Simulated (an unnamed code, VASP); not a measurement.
**Two plane-wave programs on GaN**

```xyz
8
Lattice="3.2115 0.0000 0.0000 -1.6058 2.7813 0.0000 0.0000 0.0000 10.3568" Properties=species:S:1:pos:R:3 pbc="T T T"
Ga    0.0000    0.0000    8.1391
Ga    1.6058    0.9271    0.3868
Ga    0.0000    1.8542    5.5652
Ga    0.0000    0.0000    2.9607
N     0.0000    0.0000    0.9636
N     1.6058    0.9271    3.5601
N     0.0000    0.0000    6.1420
N     0.0000    1.8542    8.7385
```

Alike in both runs: task single point; functional r2SCAN; k mesh 10 × 10 × 3; occupations fermi-dirac, width 0.05 eV; no spin polarisation.

|  | VASP | unnamed code |
| --- | --- | --- |
| version | VASP 6.6.1 | unnamed code |
| potentials or method | VASP PAW PBE potentials, release 64 (Ga_d, N) | unnamed-code PAW |
| plane-wave cutoff (eV) | 520 | 500 |
| valence electrons in the cell | 72 | 72 |

The unnamed code gave:

| Item | Value |
| --- | --- |
| gap on the k mesh at the Fermi level (eV) | 1.21 |
| least direct gap on the mesh (eV) | 1.21 |
| pressure (GPa) | -6.4 |
| traceless stress, the component that is largest in VASP (GPa) | 6.55 |
| rms of the force components (eV/Å) | 0.093 |

Task: Estimate VASP's values.

Result: gap on the k mesh at the Fermi level (eV): 1.21; least direct gap on the mesh (eV): 1.21; pressure (GPa): -5.4; traceless stress, the component that is largest in VASP (GPa): 6.12; rms of the force components (eV/Å): 0.100.

VASP's potentials were made for PBE, not for r2SCAN. Atom by atom the forces differ by 0.027 eV/Å (rms over components).

Noted on the unnamed code's run: odd divisions of the mesh miss points on the zone boundary, where band edges often lie, so the gap on the mesh can be too wide.

Run times:

|  | VASP | unnamed code |
| --- | --- | --- |
| wall time | not given | 7.8 s |
| run on | 1 core | 4 threads |
| processor | AMD EPYC 9R45 (Zen 5) | Arm Neoverse V1 |
| launch command | `mpirun -np 1 vasp_std > vasp.out` | `dft run input.yaml --threads 4 --pin off --max-ram 11264MiB --backend cpu --events-out ev --progress --plain --runs-dir out` |

Each run was timed once on a host shared with other jobs, which can slow it. A run may also have computed things that aren't shown. The unnamed code was a development build. These times show the scale of the cost.
